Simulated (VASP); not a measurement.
# CdTe (F-43m) in VASP: further runs

CdTe is run at these levels: PBE, PBE0; tasks: single point.

Everything below comes from runs of VASP 6.6.1. Logs are shortened: lines on timing, memory, paths and dates and some standing lists are left out, and cuts for length are marked.

## (1) The cell of the first run

It takes space group F-43m (No. 216, cubic). The conventional cell has a = 6.617 Å, b = 6.617 Å, c = 6.617 Å, α = 90.00°, β = 90.00°, γ = 90.00°. Cd (site symmetry -43m) has 4 Te at 2.87 Å within 3.8 Å. Within 3.8 Å of Te (site symmetry -43m) lie 4 Cd at 2.87 Å.

## (2) Single point, PBE

Input file INCAR:

```
SYSTEM = CdTe
  PREC = Accurate
  ENCUT = 520
  EDIFF = 1E-6
  ISMEAR = 0
  SIGMA = 0.05
  LREAL = .FALSE.
  LASPH = .TRUE.
  NELM = 80
  ALGO = Normal
  ISIF = 2
  LWAVE = .FALSE.
  LCHARG = .TRUE.
  GGA = PE
  LELF = .TRUE.
  LVHAR = .TRUE.
  NBANDS = 36
```

Input file KPOINTS:

```
regular mesh
0
G
  8 8 3
  0 0 0
```

Input file POSCAR:

```
CdTe
1.0
    3.3086866844     -3.3086866844      0.0000000000
    3.3086866844      0.0000000000     -3.3086866844
    6.6173733688      6.6173733688      6.6173733688
Cd Te
3 3
Direct
    0.6666666667      0.6666666667      0.3333333333
    0.0000000000      0.0000000000      0.0000000000
    0.3333333333      0.3333333333      0.6666666667
    0.6666666667      0.6666666667      0.0833333333
    1.0000000000      1.0000000000      0.7500000000
    0.3333333333      0.3333333333      0.4166666667
```

Potentials or basis: VASP PAW PBE potentials, release 64 (Cd, Te).

Command:

```bash
$ cat potpaw_PBE.64/Cd/POTCAR potpaw_PBE.64/Te/POTCAR > POTCAR
$ mpirun -np 1 vasp_std > vasp.out
```

OUTCAR:

```text
SYSTEM = CdTe
   PREC = Accurate
   ENCUT = 520
   EDIFF = 1E-6
   ISMEAR = 0
   LREAL = .FALSE.
   LASPH = .TRUE.
   NELM = 80
   ISIF = 2
   GGA = PE

 ion  position               nearest neighbor table
   1  0.667  0.667  0.333-   4 2.87   6 2.87   6 2.87   6 2.87
   2  0.000  0.000  0.000-   4 2.87   4 2.87   4 2.87   5 2.87
   3  0.333  0.333  0.667-   5 2.87   5 2.87   5 2.87   6 2.87
   4  0.667  0.667  0.083-   2 2.87   1 2.87   2 2.87   2 2.87
   5  0.000  0.000  0.750-   3 2.87   2 2.87   3 2.87   3 2.87
   6  0.333  0.333  0.417-   3 2.87   1 2.87   1 2.87   1 2.87

  LATTYP: Found a hexagonal cell.
 ALAT       =     4.6791895827
 C/A-ratio  =     2.4494897428

  Lattice vectors:

 A1 = (  -3.3086866844,   0.0000000000,   3.3086866844)
 A2 = (   3.3086866844,  -3.3086866844,   0.0000000000)
 A3 = (   6.6173733688,   6.6173733688,   6.6173733688)

Analysis of symmetry for initial positions (statically):
=====================================================================
 Subroutine PRICEL returns following result:

  LATTYP: Found a face centered cubic cell.
 ALAT       =     6.6173733685

  Lattice vectors:

 A1 = (  -3.3086866844,  -3.3086866841,   0.0000000003)
 A2 = (   0.0000000000,  -3.3086866834,   3.3086866854)
 A3 = (  -3.3086866844,   0.0000000000,   3.3086866844)

   3 primitive cells build up your supercell.

 Routine SETGRP: Setting up the symmetry group for a
 hexagonal supercell.

 Subroutine GETGRP returns: Found  6 space group operations
 (whereof  6 operations were pure point group operations)
 out of a pool of 24 trial point group operations.

The static configuration has the point symmetry C_3v.

Analysis of symmetry for dynamics (positions and initial velocities):
=====================================================================
 Subroutine PRICEL returns following result:

  LATTYP: Found a face centered cubic cell.
 ALAT       =     6.6173733685

  Lattice vectors:

 A1 = (  -3.3086866844,  -3.3086866841,   0.0000000003)
 A2 = (   0.0000000000,  -3.3086866834,   3.3086866854)
 A3 = (  -3.3086866844,   0.0000000000,   3.3086866844)

   3 primitive cells build up your supercell.

 Routine SETGRP: Setting up the symmetry group for a
 hexagonal supercell.

 Subroutine GETGRP returns: Found  6 space group operations
 (whereof  6 operations were pure point group operations)
 out of a pool of 24 trial point group operations.

The dynamic configuration has the point symmetry C_3v.

 Subroutine INISYM returns: Found  6 space group operations
 (whereof  6 operations are pure point group operations),
 and found     3 'primitive' translations

----------------------------------------------------------------------------------------

                                     Primitive cell

  volume of cell :      72.4431

  direct lattice vectors                    reciprocal lattice vectors
    -3.308686684 -3.308686684  0.000000000    -0.151117361 -0.151117361 -0.151117361
     0.000000000 -3.308686683  3.308686685     0.151117361 -0.151117361  0.151117361
    -3.308686684  0.000000000  3.308686684    -0.151117361  0.151117361  0.151117361

  length of vectors
     4.679189582  4.679189583  4.679189583     0.261742947  0.261742947  0.261742947

  position of ions in fractional coordinates (direct lattice)
     0.000000000  0.000000000  1.000000000
     0.750000000  0.750000000  0.750000000

  ion indices of the primitive-cell ions
   primitive index   ion index
                 1           1
                 2           4

----------------------------------------------------------------------------------------

 KPOINTS: regular mesh

Automatic generation of k-mesh.
 Grid dimensions read from file:
 generate k-points for:    8    8    3

 Generating k-lattice:

  Cartesian coordinates                     Fractional coordinates (reciprocal lattice)
     0.012593113 -0.025186227  0.012593113     0.125000000  0.000000000  0.000000000
     0.012593113  0.012593113 -0.025186227     0.000000000  0.125000000  0.000000000
     0.016790818  0.016790818  0.016790818     0.000000000  0.000000000  0.333333333

  Length of vectors
     0.030846702  0.030846702  0.029082550

  Shift w.r.t. Gamma in fractional coordinates (k-lattice)
     0.000000000  0.000000000  0.000000000

 Subroutine IBZKPT returns following result:
 ===========================================

 Found     25 irreducible k-points:

 Following reciprocal coordinates:
            Coordinates               Weight
  0.000000  0.000000  0.000000      1.000000
  0.125000  0.000000  0.000000      6.000000
  0.250000  0.000000  0.000000      6.000000
  0.375000  0.000000  0.000000      6.000000
  0.500000  0.000000  0.000000      3.000000
  0.250000  0.125000  0.000000      6.000000
[... 16 lines left out ...]
  0.375000  0.500000  0.333333     12.000000
  0.500000  0.250000  0.333333     12.000000
   k-points           NKPTS =     25   k-points in BZ     NKDIM =     25   number of bands    NBANDS=     36
   number of dos      NEDOS =    301   number of ions     NIONS =      6
   total plane-waves  NPLWV = 116640
   dimension x,y,z NGX =    36 NGY =   36 NGZ =   90
   dimension x,y,z NGXF=    72 NGYF=   72 NGZF=  180
   ions per type =               3   3
   NGX,Y,Z   is equivalent  to a cutoff of  12.79, 12.79, 13.05 a.u.
   NGXF,Y,Z  is equivalent  to a cutoff of  25.58, 25.58, 26.11 a.u.
 SYSTEM =  CdTe
   PREC   = accura    normal or accurate (medium, high low for compatibility)
   ISTART =      0    job   : 0-new  1-cont  2-samecut
   ICHARG =      2    charge: 1-file 2-atom 10-const
   ISPIN  =      1    spin polarized calculation?
   LNONCOLLINEAR =      F non collinear calculations
   LSORBIT =      F    spin-orbit coupling
   LASPH  =      T    aspherical Exc in radial PAW
   ENCUT  =  520.0 eV  38.22 Ry    6.18 a.u.   8.70  8.70 21.31*2*pi/ulx,y,z
   NELM   =     80;   NELMIN=  2; NELMDL= -5     # of ELM steps
   EDIFF  = 0.1E-05   stopping-criterion for ELM
   LREAL  =      F    real-space projection
   EDIFFG = 0.1E-04   stopping-criterion for IOM
   NSW    =      0    number of steps for IOM
   IBRION =     -1    ionic relax: 0-MD 1-quasi-New 2-CG
   NFREE  =      0    steps in history (QN), initial steepest desc. (CG)
   ISIF   =      2    stress and relaxation
   ISYM   =      2    0-nonsym 1-usesym 2-fastsym
   POTIM  = 0.5000    time-step for ionic-motion
   TEBEG  =    0.0;   TEEND  =   0.0 temperature during run
   PSTRESS=    0.0 pullay stress
   NELECT =      54.0000    total number of electrons
   NUPDOWN=      -1.0000    fix difference up-down
   EMIN   =  10.00;   EMAX   =-10.00  energy-range for DOS
   EFERMI =   0.00;   METHOD = LEGACY
   ISMEAR =     0;   SIGMA  =   0.05  broadening in eV -4-tet -1-fermi 0-gaus
   EFERMI_NEDOS =   21; number of points for ismear=-14 and -15
   IALGO  =     38    algorithm
   IMIX   =      4    mixing-type and parameters
     AMIX     =   0.40;   BMIX     =  1.00
     AMIX_MAG =   1.60;   BMIX_MAG =  1.00
  volume/ion in A,a.u.               =      36.22       244.44
  Fermi-wavevector in a.u.,A,eV,Ry     =   1.029201  1.944907 14.412023  1.059254
  Thomas-Fermi vector in A             =   2.163236
   LORBIT       =      0    0 simple, 1 ext, 2 COOP (PROOUT), +10 PAW based schemes
   GGA     = PE    functional components
   LHFCALC =     F    Hartree Fock is set to
   AEXX    =    0.0000 exact exchange contribution
   IVDW    =     0    specifies the selected vdW correction
   LEPSILON=     F    determine dielectric tensor
   LRPA    =     F    only Hartree local field effects (RPA)
 non-spin polarized calculation
 Gauss-broadening in eV      SIGMA  =   0.05
  energy-cutoff  :      520.00
  volume of cell :      217.33
 maximum number of plane-waves:      5883
   NGX = 17   NGY = 17   NGZ = 43

 number of electron      53.9999995 magnetization

 Free energy of the ion-electron system (eV)
  ---------------------------------------------------
  ext. energy  EPLUGINS =         0.00000000
  ---------------------------------------------------
  free energy    TOTEN  =       -14.43699400 eV

  energy without entropy =      -14.43699400  energy(sigma->0) =      -14.43699400

 E-fermi :   2.0069     XC(G=0):  -8.3107

 val. band max:        1.8004461953   @ k =   0.0000   0.0000   0.0000
 cond. band min:       2.3842441847   @ k =   0.0000   0.0000   0.0000
 fundamental gap:      0.5837979894
 Fermi energy:         2.0068942562

 k-point     1 :       0.0000    0.0000    0.0000
  band No.  band energies     occupation
      1      -9.0353      2.00000
      2      -8.7787      2.00000
      3      -8.7787      2.00000
      4      -6.2903      2.00000
      5      -6.2903      2.00000
      6      -6.2903      2.00000
[... 28 lines left out ...]
     35       7.0301      0.00000
     36       7.0301      0.00000

 k-point     2 :       0.1250    0.0000    0.0000
  band No.  band energies     occupation
      1      -8.9903      2.00000
      2      -8.7532      2.00000
      3      -8.7515      2.00000
      4      -6.2822      2.00000
      5      -6.2802      2.00000
      6      -6.2544      2.00000
[... 28 lines left out ...]
     35       6.8927      0.00000
     36       7.1477      0.00000

 k-point     3 :       0.2500    0.0000    0.0000
  band No.  band energies     occupation
      1      -8.8772      2.00000
      2      -8.6974      2.00000
      3      -8.6851      2.00000
      4      -6.2623      2.00000
      5      -6.2562      2.00000
      6      -6.2243      2.00000
[... 28 lines left out ...]
     35       7.2089      0.00000
     36       7.3598      0.00000

 k-point     4 :       0.3750    0.0000    0.0000
  band No.  band energies     occupation
      1      -8.7515      2.00000
      2      -8.6563      2.00000
      3      -8.6188      2.00000
      4      -6.2405      2.00000
      5      -6.2318      2.00000
      6      -6.2188      2.00000
[... 28 lines left out ...]
     35       7.6539      0.00000
     36       7.7761      0.00000

 k-point     5 :       0.5000    0.0000    0.0000
  band No.  band energies     occupation
      1      -8.6698      2.00000
      2      -8.6698      2.00000
      3      -8.5916      2.00000
      4      -6.2253      2.00000
      5      -6.2253      2.00000
      6      -6.2161      2.00000
[... 655 lines left out ...]
 k-point    22 :       0.5000    0.1250    0.3333
  band No.  band energies     occupation
      1      -8.6953      2.00000
      2      -8.6262      2.00000
      3      -8.6109      2.00000
      4      -6.2327      2.00000
      5      -6.2306      2.00000
      6      -6.1983      2.00000
[... 28 lines left out ...]
     35       7.5790      0.00000
     36       8.4729      0.00000

 k-point    23 :       0.3750    0.5000    0.3333
  band No.  band energies     occupation
      1      -8.6770      2.00000
      2      -8.6624      2.00000
      3      -8.5931      2.00000
      4      -6.2297      2.00000
      5      -6.2236      2.00000
      6      -6.2071      2.00000
[... 28 lines left out ...]
     35       7.4463      0.00000
     36       8.6017      0.00000

 k-point    24 :       0.5000    0.2500    0.3333
  band No.  band energies     occupation
      1      -8.6848      2.00000
      2      -8.6532      2.00000
      3      -8.5959      2.00000
      4      -6.2217      2.00000
      5      -6.2141      2.00000
      6      -6.2120      2.00000
[... 28 lines left out ...]
     35       7.4259      0.00000
     36       7.7873      0.00000

 [... further k-points ...]

------------------------ aborting loop because EDIFF is reached ----------------------------------------

  FORCE on cell =-STRESS in cart. coord.  units (eV):
  Direction    XX          YY          ZZ          XY          YZ          ZX
  --------------------------------------------------------------------------------------
  -------------------------------------------------------------------------------------
  Total        0.1523508      0.1523508      0.1523508     -0.0023733     -0.0023733     -0.0023733
  in kB        1.1231484      1.1231484      1.1231484     -0.0174962     -0.0174962     -0.0174962
  external PRESSURE =       1.1231484 kB  Pullay stress =       0.0000000 kB

 VOLUME and BASIS-vectors are now :
 -----------------------------------------------------------------------------
  energy-cutoff  :      520.00
  volume of cell :      217.33
      direct lattice vectors                 reciprocal lattice vectors
     3.308686684 -3.308686684  0.000000000     0.100744907 -0.201489815  0.100744907
     3.308686684  0.000000000 -3.308686684     0.100744907  0.100744907 -0.201489815
     6.617373369  6.617373369  6.617373369     0.050372454  0.050372454  0.050372454

 POSITION                                       TOTAL-FORCE (eV/Angst)
 -----------------------------------------------------------------------------------
      6.61737     -0.00000     -0.00000        -0.000184     -0.000184     -0.000184
      0.00000      0.00000      0.00000        -0.000184     -0.000184     -0.000184
      6.61737      3.30869      3.30869        -0.000184     -0.000184     -0.000184
      4.96303     -1.65434     -1.65434         0.000184      0.000184      0.000184
      4.96303      4.96303      4.96303         0.000184      0.000184      0.000184
      4.96303      1.65434      1.65434         0.000184      0.000184      0.000184
 -----------------------------------------------------------------------------------
    total drift:                               -0.000017     -0.000018     -0.000018

  FREE ENERGIE OF THE ION-ELECTRON SYSTEM (eV)
  ---------------------------------------------------
  free  energy   TOTEN  =       -14.4369939992 eV

  energy  without entropy=      -14.4369939992  energy(sigma->0) =      -14.43699400
```

Run time: 4.7 min. Hardware: 1 thread of Intel Xeon 8259CL, shared host; peak memory 0.43 GiB.

What came out:

| Quantity | Value |
| --- | --- |
| Free energy | -14.4370 eV |
| Pressure | 0.1 GPa |
| Band gap on the k mesh | 0.58 eV |

Levels at points of the mesh, in eV from the valence-band top:
| k point | band 23 | band 24 | band 25 | band 26 | band 27 | band 28 | band 29 | band 30 | band 31 | band 32 |
| --- | --- | --- | --- | --- | --- | --- | --- | --- | --- | --- |
| (0.00, 0.00, 0.00) | -0.54 | -0.54 | 0.00 | 0.00 | 0.00 | 0.58 | 1.85 | 1.85 | 4.64 | 4.64 |
| (0.50, 0.00, 0.00) | -1.66 | -1.48 | -1.48 | -0.97 | -0.97 | 2.67 | 2.68 | 2.68 | 2.74 | 4.72 |

Caveat: semilocal functionals underestimate gaps, and a narrow one can read as zero; spin-orbit coupling is left out, which moves the levels of the heavy elements.

## (3) Single point, PBE0

Input file POSCAR:

```
CdTe
1.0
    0.0000000000      3.3086866431      3.3086866431
    3.3086866431      0.0000000000      3.3086866431
    3.3086866431      3.3086866431      0.0000000000
Cd Te
1 1
Direct
    0.0000000000      0.0000000000      0.0000000000
    0.2500000000      0.2500000000      0.2500000000
```

Input file INCAR.step1:

```
SYSTEM = CdTe
PREC = Accurate
ENCUT = 520
EDIFF = 1E-5
ISMEAR = 0
SIGMA = 0.02
LREAL = .FALSE.
LASPH = .TRUE.
NELM = 100
ALGO = Normal
ISIF = 2
LWAVE = .TRUE.
LCHARG = .FALSE.
NBANDS = 16
GGA = PE
```

Input file INCAR.step2:

```
SYSTEM = CdTe
PREC = Accurate
ENCUT = 520
EDIFF = 1E-6
ISMEAR = 0
SIGMA = 0.02
LREAL = .FALSE.
LASPH = .TRUE.
NELM = 100
ALGO = Normal
ISIF = 2
LWAVE = .FALSE.
LCHARG = .FALSE.
GGA = PE
LHFCALC = .TRUE.
AEXX = 0.25
PRECFOCK = Normal
NBANDS = 16
ISTART = 1
```

Input file KPOINTS:

```
regular mesh
0
G
  6 6 6
  0 0 0
```

Potentials or basis: VASP PAW PBE potentials, release 64 (Cd, Te).

Command:

```bash
$ cat potpaw_PBE.64/Cd/POTCAR potpaw_PBE.64/Te/POTCAR > POTCAR
$ cp INCAR.step1 INCAR
$ mpirun -np 1 vasp_std > vasp.out
$ cp INCAR.step2 INCAR
$ mpirun -np 1 vasp_std > vasp.out
```

It took 2.2 h on 1 thread of Intel Xeon 8259CL, shared host; peak memory 0.22 GiB.

The run converged. Its results:

| Item | Value |
| --- | --- |
| Free energy | -6.5740 eV |
| Pressure | -1.1 GPa |
| Band gap on the k mesh | 1.95 eV |

Levels at points of the mesh, in eV from the valence-band top:
```tsv
k point	band 5	band 6	band 7	band 8	band 9	band 10	band 11	band 12	band 13	band 14
(0.00, 0.00, 0.00)	-9.28	-9.28	0.00	0.00	0.00	1.95	6.18	6.18	6.18	9.05
(0.50, 0.00, 0.00)	-9.27	-8.88	-4.47	-0.76	-0.76	3.18	6.75	6.75	8.58	10.18
(0.50, 0.50, 0.00)	-9.25	-8.72	-4.38	-1.83	-1.83	4.04	4.13	10.31	10.75	10.75
```

Caveat: the PAW data sets were made with another functional, which shifts forces and pressure a little; spin-orbit coupling is left out, which moves the levels of the heavy elements.
